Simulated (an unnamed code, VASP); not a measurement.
**CoSn2 in VASP and in the unnamed code**

File INCAR:

```
ALGO = Normal ; EDIFF = 1E-6
ENCUT = 600 ; GGA = PS
GGA_COMPAT = F ; ISIF = 2
ISMEAR = 0 ; LASPH = T
LCHARG = T ; LELF = T
LREAL = F ; LVHAR = T
LWAVE = F ; NBANDS = 46
NELM = 120 ; PREC = Accurate
SIGMA = 0.15
```

KPOINTS

```
k-points
0
Gamma
  12 12 12
```

POSCAR

```
CoSn2
1.0
   -3.1397850718      3.1397850718      2.6987582994
    3.1397850718     -3.1397850718      2.6987582994
    3.1397850718      3.1397850718     -2.6987582994
Co Sn
2 4
Direct
    0.2500000000      0.2500000000      0.0000000000
    0.7500000000      0.7500000000      0.0000000000
    0.6843443251      0.1843443251      0.8686886503
    0.1663276325      0.3336723675      0.5000000000
    0.3336723675      0.8336723675      0.1673447349
    0.8336723675      0.6663276325      0.5000000000
```

Input for the unnamed code:

```yaml
crystal:
  lattice:
    - [-3.1397850718, 3.1397850718, 2.6987582994]
    - [3.1397850718, -3.1397850718, 2.6987582994]
    - [3.1397850718, 3.1397850718, -2.6987582994]
  atoms:
    - { symbol: Co, position: [0.25, 0.25, 0.0] }
    - { symbol: Co, position: [0.75, 0.75, 0.0] }
    - { symbol: Sn, position: [0.6843443251, 0.1843443251, 0.8686886503] }
    - { symbol: Sn, position: [0.1663276325, 0.3336723675, 0.5] }
    - { symbol: Sn, position: [0.3336723675, 0.8336723675, 0.1673447349] }
    - { symbol: Sn, position: [0.8336723675, 0.6663276325, 0.5] }
basis:
  ecutwfc: 420
kpoints:
  mp_grid: { grid: [12, 12, 12] }
hamiltonian:
  xc: pbesol
scf:
  occupations: { method: gaussian, width: 0.15 }
output:
  forces: true
  stress: true
  eigenvalues: true
```

Alike in both runs: task single point; functional PBEsol; k mesh 12 × 12 × 12; occupations gaussian, width 0.15 eV; no spin polarisation.

|  | VASP | unnamed code |
| --- | --- | --- |
| version | VASP 6.6.1 | unnamed code |
| potentials or method | VASP PAW PBE potentials, release 64 (Co, Sn_d) | scalar-relativistic, plane waves, PAW |
| plane-wave cutoff (eV) | 600 | 420 |
| valence electrons in the cell | 74 | 90 |

|  | VASP | unnamed code | unnamed code less VASP |
| --- | --- | --- | --- |
| gap on the k mesh at the Fermi level (eV) | none | none | - |
| pressure (GPa) | 0.7 | 0.6 | -0.03 |
| traceless stress, the component that is largest in VASP (GPa) | 0.63 | 0.60 | -0.028 |
| rms of the force components (eV/Å) | 0.301 | 0.302 | +0.0017 |

VASP's potentials were made for PBE, not for PBEsol. Atom by atom the forces differ by 0.003 eV/Å (rms over components). A gap of «none» marks a metal or a gap that the smearing closes. VASP's potentials hold 74 valence electrons a cell and the unnamed code's 90, so a difference there can come from the potentials and not from the codes.

Run times:

|  | VASP | unnamed code |
| --- | --- | --- |
| wall time | not given | 131 s |
| run on | 1 core | 1 thread |
| processor | Intel Xeon 8259CL | Arm Neoverse V2 |
| launch command | `mpirun -np 1 vasp_std > vasp.out` | `dft run input.yaml --threads 1 --pin off --max-ram 2560MiB --backend cpu --events-out ev --progress --plain --runs-dir out` |

Each run was timed once on a shared host, so it is rough. A time includes anything else that the run computed. The unnamed code was a development build.
